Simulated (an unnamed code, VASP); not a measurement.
Cd: VASP beside the unnamed code

```
Cd
1.0
     2.71636    0.00000    0.00000
     0.00000    2.71636    0.00000
     0.00000    0.00000    2.72140
Cd
1
Direct
  0.00000 0.00000 0.50000
```

Alike in both runs: task single point; functional PBE; k mesh 6 × 6 × 6; occupations gaussian, width 0.1 eV; no spin polarisation.

```csv
,VASP,unnamed code
version,VASP 6.6.1,unnamed code
potentials or method,"VASP PAW PBE potentials, release 64 (Cd)","scalar-relativistic, plane waves, PAW"
plane-wave cutoff (eV),520,420
valence electrons in the cell,12,20
```

|  | VASP | unnamed code | unnamed code less VASP |
| --- | --- | --- | --- |
| gap on the k mesh at the Fermi level (eV) | none | none | - |
| pressure (GPa) | 21.5 | 20.7 | -0.83 |
| traceless stress, the component that is largest in VASP (GPa) | 0.43 | 0.43 | +0.002 |

A gap of «none» marks a metal or a gap that the smearing closes. VASP's potentials hold 12 valence electrons a cell and the unnamed code's 20, so a difference there can come from the potentials and not from the codes.

The k mesh is coarse, so the values compare programs but aren't converged.

Run times:

- unnamed code: 0.51 s of wall time on 1 thread of an Intel Xeon 6975P-C (Granite Rapids), started by `dft run input.yaml --threads 1 --pin off --max-ram 2048MiB --backend cpu --events-out ev --progress --plain --runs-dir out`.

Each run was timed once on a shared host, so it is rough. A run may also have computed things that aren't shown. The unnamed code was a development build.
